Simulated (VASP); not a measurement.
## KSbF3: single point with PBE

KSbF3:

```
K Sb F
1.0
     4.72606    0.00000    0.00000
     0.00000    4.72606    0.00000
     0.00000    0.00000    4.72606
K Sb F
1 1 3
Direct
  0.00000 0.00000 0.00000
  0.50000 0.50000 0.50000
  0.50000 0.50000 0.00000
  0.00000 0.50000 0.50000
  0.50000 0.00000 0.50000
```

```
Program                : VASP 6.6.1
Task                   : single point
Functional             : PBE
Potentials or basis    : VASP PAW PBE potentials, release 64 (K_sv, Sb, F)
Cutoff                 : 520 eV
k mesh                 : 6 × 6 × 6
Occupations            : gaussian, width 0.1 eV
Spin                   : no spin polarisation
Dipole correction      : no
Further INCAR settings : ALGO = Normal; EDIFF = 1e-07; NBANDS = 26
```

```yaml
Pressure: -0.4 GPa
Band_gap_on_the_k_mesh: zero (an odd number of electrons rules out a gap without spin polarisation)
```

Levels at points of the mesh, in eV from the Fermi level:
```tsv
k point	band 13	band 14	band 15	band 16	band 17	band 18	band 19	band 20	band 21	band 22
(0.00, 0.00, 0.00)	-6.02	-6.02	-5.98	-5.98	-5.98	1.49	2.67	2.67	2.67	3.76
(0.50, 0.00, 0.00)	-6.10	-6.06	-6.02	-6.02	-4.88	-0.15	2.31	2.31	3.94	4.24
(0.50, 0.50, 0.00)	-6.27	-6.13	-6.13	-5.69	-3.67	-0.20	-0.20	2.18	3.48	4.80
(0.50, 0.50, 0.50)	-6.57	-5.69	-5.69	-5.69	-2.62	-0.63	-0.63	-0.63	4.67	5.37
```

Wall time 55 s on 1 thread of AMD EPYC 7R43 64-Core Processor (Zen 3), with other jobs on the host, peak memory 0.2 GiB.

Caveat: spin-orbit coupling is left out, which moves the levels of the heavy elements; an odd number of electrons without spin polarisation forces a metal; a magnetic or distorted state may lie lower.
